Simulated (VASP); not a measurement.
Input of a VASP 6.6.1 run:

The input INCAR:

```
ALGO = Normal
EDIFF = 1E-6
ENCUT = 520
GGA = PE
ISIF = 2
ISMEAR = 0
LASPH = True
LCHARG = False
LREAL = Auto
LWAVE = False
NBANDS = 70
NELM = 100
PREC = Accurate
SIGMA = 0.15
```

The input KPOINTS:

```
k-points
0
Gamma
  2 2 2
```

Contents of POSCAR:

```
Na16H
1.0
    8.4600000000      0.0000000000      0.0000000000
    0.0000000000      8.4600000000      0.0000000000
    0.0000000000      0.0000000000      8.4600000000
Na H
16 1
Direct
    0.0110075078     -0.0000193073     -0.0052608935
    0.4888787263     -0.0000193813     -0.0052903344
    0.0154897233      0.5000686550      0.0057536770
   -0.0104877396      0.0000065960      0.5104080344
    0.2499139219      0.2395379615      0.2676881612
    0.4845573998      0.5000682683      0.0059267001
    0.5104057167      0.0000064828      0.5104120971
    0.7499823338      0.2391225883      0.2398360923
   -0.0107788978      0.5000799850      0.4820607878
    0.2499140183      0.7606536673      0.2677686497
    0.2499281980      0.2658587226      0.7443650113
    0.5105526541      0.5000800453      0.4821566700
    0.7499822265      0.7609447396      0.2398400296
    0.7500131126      0.2610790541      0.7551621382
    0.2499277967      0.7340972859      0.7445119823
    0.7500130742      0.7390152697      0.7551366315
    0.2500774271      0.4999295670      0.8753396653
```

Potentials or basis: VASP PAW PBE potentials, release 64 (Na_pv, H).

Run with:

```bash
$ cat potpaw_PBE.64/Na_pv/POTCAR potpaw_PBE.64/H/POTCAR > POTCAR
$ mpirun -np 1 vasp_std > vasp.out
```

Q: Estimate the largest force.

A: 0.013 eV/Å.

Q: Estimate the pressure.

A: -0.1 GPa.

Forces in eV/Å, atoms in the order of the input:
```
Na  -0.003  0.000 -0.002
Na   0.003  0.000 -0.002
Na   0.009  0.000 -0.007
Na  -0.003  0.000  0.005
Na   0.000  0.002  0.000
Na  -0.010  0.000 -0.008
Na   0.003  0.000  0.005
Na   0.000 -0.003 -0.005
Na   0.003  0.000  0.001
Na   0.000 -0.003  0.000
Na   0.000  0.009  0.007
Na  -0.003  0.000  0.000
Na   0.000  0.003 -0.005
Na   0.000 -0.003  0.002
Na   0.000 -0.008  0.006
Na   0.000  0.003  0.002
H    0.000  0.000  0.001
```

Caveat: the k points lie up to 0.37 Å⁻¹ apart, too coarse for converged energies and pressures of a metal.

Timing: the PBE single point behind this (17 atoms in its input) needed 7.6 min on one MPI rank of Intel Xeon 8481C. The host was shared with other jobs, which can slow a run.
